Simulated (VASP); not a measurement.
## Al9N: single point with PBE

The system is Al9N, a slab with vacuum.

```
CELL_PARAMETERS angstrom
2.85354 0.00000 0.00000
-1.42677 2.47124 0.00000
0.00000 0.00000 34.26056
ATOMIC_POSITIONS crystal
Al 0.33333 0.66667 0.11675
Al 0.00000 0.00000 0.18521
Al 0.66667 0.33333 0.25367
Al 0.00000 0.00000 0.32212
Al 0.33333 0.66667 0.38999
Al 0.00000 0.00000 0.45782
Al 0.66667 0.33333 0.52683
Al 0.00000 0.00000 0.59509
Al 0.33333 0.66667 0.66434
N 0.33333 0.83333 0.71551
```

| Property | Result |
| --- | --- |
| Program | VASP 6.6.1 |
| Task | single point |
| Functional | PBE |
| Potentials or basis | VASP PAW PBE potentials, release 64 (Al, N) |
| Cutoff | 520 eV |
| k mesh | 9 × 9 × 1 |
| Occupations | gaussian, width 0.1 eV |
| Spin | no spin polarisation |
| Dipole correction | yes |
| Further INCAR settings | ALGO = Normal; EDIFF = 1e-06; NBANDS = 27 |

```json
{
 "Largest force": "0.707 eV/Å",
 "Band gap on the k mesh": "zero (bands 16 and 17 overlap by 2.35 eV)"
}
```

Forces in eV/Å, atoms in the order of the input:
```
Al  -0.001  0.002 -0.065
Al   0.005 -0.002  0.039
Al   0.000 -0.007 -0.007
Al   0.005 -0.002 -0.030
Al  -0.002  0.003  0.056
Al  -0.006  0.002  0.151
Al   0.002  0.016 -0.240
Al  -0.044  0.018  0.345
Al   0.337 -0.579 -0.225
N   -0.295  0.550 -0.024
```

Levels at points of the mesh, in eV from the Fermi level:
```tsv
k point	band 11	band 12	band 13	band 14	band 15	band 16	band 17	band 18	band 19	band 20
(0.00, 0.00, 0.00)	-3.80	-2.53	-1.33	-0.01	1.20	1.27	1.51	2.94	4.12	5.22
```

Wall time 12 min on 1 thread of Intel(R) Xeon(R) Platinum 8375C CPU @ 2.90GHz (Ice Lake), on a shared host, peak memory 0.49 GiB.
